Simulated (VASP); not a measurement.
A run of VASP 6.6.1 is set up as follows.

File POSCAR:

```
AlRu
1.0
    3.0914888663      0.5848762720      0.5848762720
    0.5848762720      3.0914888663      0.5848762720
    0.5848762720      0.5848762720      3.0914888663
Al Ru
1 1
Direct
    0.0000000000      0.0000000000      0.0000000000
    0.5000000000      0.5000000000      0.5000000000
```

File INCAR.step1:

```
PREC = Accurate
ENCUT = 520
ISMEAR = 0
SIGMA = 0.15
LREAL = False
LASPH = True
NELM = 100
NBANDS = 16
GGA = PE
ALGO = Normal
EDIFF = 1E-4
LWAVE = True
LCHARG = False
```

INCAR.step2

```
PREC = Accurate
ENCUT = 520
EDIFF = 1E-6
ISMEAR = 0
SIGMA = 0.15
LREAL = False
LASPH = True
NELM = 100
ALGO = Normal
ISIF = 2
LWAVE = False
LCHARG = True
METAGGA = R2SCAN
LMIXTAU = True
LELF = True
LVHAR = True
NBANDS = 16
ISTART = 1
```

The input KPOINTS:

```
Automatic mesh
0
Gamma
  22 22 22
```

Potentials or basis: VASP PAW PBE potentials, release 64 (Al, Ru_pv).

The run is started by

```console
$ cat potpaw_PBE.64/Al/POTCAR potpaw_PBE.64/Ru_pv/POTCAR > POTCAR
$ cp INCAR.step1 INCAR
$ mpirun -np 1 vasp_std > vasp.out
$ cp INCAR.step2 INCAR
$ mpirun -np 1 vasp_std > vasp.out
```

(1) Estimate the band gap on the k mesh.

(2) What does it give for the pressure?

Results:

(1) zero (an odd number of electrons rules out a gap without spin polarisation).

(2) 21.0 GPa.

Caveat: the cell stands under pressure; the PAW data sets were made with another functional, which shifts forces and pressure a little.

Timing: the r2SCAN single point behind this (2 atoms in its input) took 9 min of wall time on one MPI rank of Intel Xeon 8259CL. The host was shared with other jobs.
